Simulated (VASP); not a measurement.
Runs of VASP 6.6.1 on Cs. The structure is that of space group R-3m (No. 166), or close to it. The cells are those of the table. 

| cell | gap on the mesh (eV) | pressure (GPa) |
| --- | --- | --- |
| a = 3.079 Å, angles 103.3°, 1 atom | none | 31.7 |
| a = 5.440, b = 5.440, c = 5.324 Å, angles 107.7, 107.7, 110.1°, 1 atom | none | (a) |
| a = 3.157 Å, angles 102.3°, 1 atom | none | 21.2 |
| a = 3.290 Å, angles 100.8°, 1 atom | none | 10.7 |

Alike in all rows: task single point; level r2SCAN; potentials or basis VASP PAW PBE potentials, release 64 (Cs_sv); no spin polarisation; k mesh 6 × 6 × 6; cutoff (eV) 520; smearing fermi-dirac 0.05 eV.

Problem. Fill in the values left out.

Solution. (a) 0.0.

Caveats: some runs use coarse meshes; the PAW data sets were made with another functional, which shifts forces and pressure a little; spin-orbit coupling is left out, which moves the levels of the heavy elements; the cell stands under pressure (at least some runs).

A k mesh can miss the band edges, and the runs leave out spin-orbit coupling on Cs.

A gap of «none» marks levels without a gap at the run's occupations.

Run times: 4 timed runs behind this (r2SCAN single point) took 46 s to 7 min of wall time each, on one MPI rank of AMD EPYC 7R13 (Zen 3). Launch command: `mpirun -np 1 vasp_std > vasp.out`. The hosts were shared with other jobs, which can slow a run.
